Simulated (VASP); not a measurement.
The system is AgF.

```
Ag F
1.0
     2.97564    0.00000    0.00000
     0.00000    2.97564    0.00000
     0.00000    0.00000    2.97564
Ag F
1 1
Direct
  0.00000 0.00000 0.00000
  0.50000 0.50000 0.50000
```

Base run:

| Item | Value |
| --- | --- |
| Program | VASP 6.6.1 |
| Functional | PBE |
| Potentials or basis | VASP PAW PBE potentials, release 64 (Ag, F) |
| Cutoff | 600 eV |
| k mesh | 6 × 6 × 6 |
| Occupations | fermi-dirac, width 0.02 eV |
| Spin | no spin polarisation |

Its results: band gap on the k mesh zero (bands 9 and 10 overlap by 0.57 eV); pressure 4.7 GPa.

Q: The run is repeated on the same cell with these changes: k mesh from 6 × 6 × 6 to 2 × 2 × 2. What comes out?

A: Band gap on the k mesh zero (bands 9 and 10 overlap by 0.53 eV); pressure 10.5 GPa.

Caveats: some runs use coarse meshes; the structure was generated, so it needn't be the stable form of AgF; the cell stands under pressure (at least some runs).

Of two timed runs behind this (PBE single point; inputs of 2 atoms), the shorter needed 4.8 s of wall time and the longer 6.9 s, on one MPI rank of Intel Xeon (Emerald Rapids) or Intel Xeon 8481C. Launch command: `mpirun -np 1 vasp_std > vasp.out`. The hosts were shared with other jobs, which can slow a run.
